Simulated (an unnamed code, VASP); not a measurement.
TePb: VASP beside the unnamed code

```
Pb Te
1.0
     4.57973    0.00000    0.00000
     2.27792    3.89896    0.00000
     2.25908    1.20219    3.77791
Pb Te
1 1
Direct
  0.00000 0.00000 0.00000
  0.50000 0.50000 0.50000
```

Change from the starting cell: cell strained at random at fixed volume.

Alike in both runs: functional PBEsol; dispersion D3(BJ); k mesh 7 × 7 × 7; occupations tetrahedron; collinear spin.

```csv
,VASP,unnamed code
version,VASP 6.6.1,unnamed code
potentials or method,"VASP PAW PBE potentials, release 64 (Pb_d, Te), cutoff 520 eV",all-electron PAW datasets made for the crystal
task,single point,band structure
```

The unnamed code gave:

```
gap on the k mesh at the Fermi level (eV)                     : 0.77
least direct gap on the mesh (eV)                             : 0.88
pressure (GPa)                                                : -2.2
traceless stress, the component that is largest in VASP (GPa) : 1.58
net moment per atom (μB)                                      : 0.00
```

**Question.** Estimate VASP's values.

**Answer.** gap on the k mesh at the Fermi level (eV): 0.77; least direct gap on the mesh (eV): 0.88; pressure (GPa): -2.3; traceless stress, the component that is largest in VASP (GPa): 1.59; net moment per atom (μB): 0.00.

VASP's potentials were made for PBE, not for PBEsol. The unnamed code ran all-electron here, and VASP with PAW potentials.

Neither program's run includes spin-orbit coupling.

Time and hardware:

- unnamed code: 110 s of wall time on 1 thread of an Intel Xeon Platinum 8488C (Sapphire Rapids), started by `dft run input.yaml --threads 1 --pin off --max-ram 3072MiB --backend cpu --events-out ev --progress --plain --runs-dir out`.

Each time is that of a single run on a shared host, so it is rough. A run may also have computed things that aren't shown. The unnamed code was a development build.
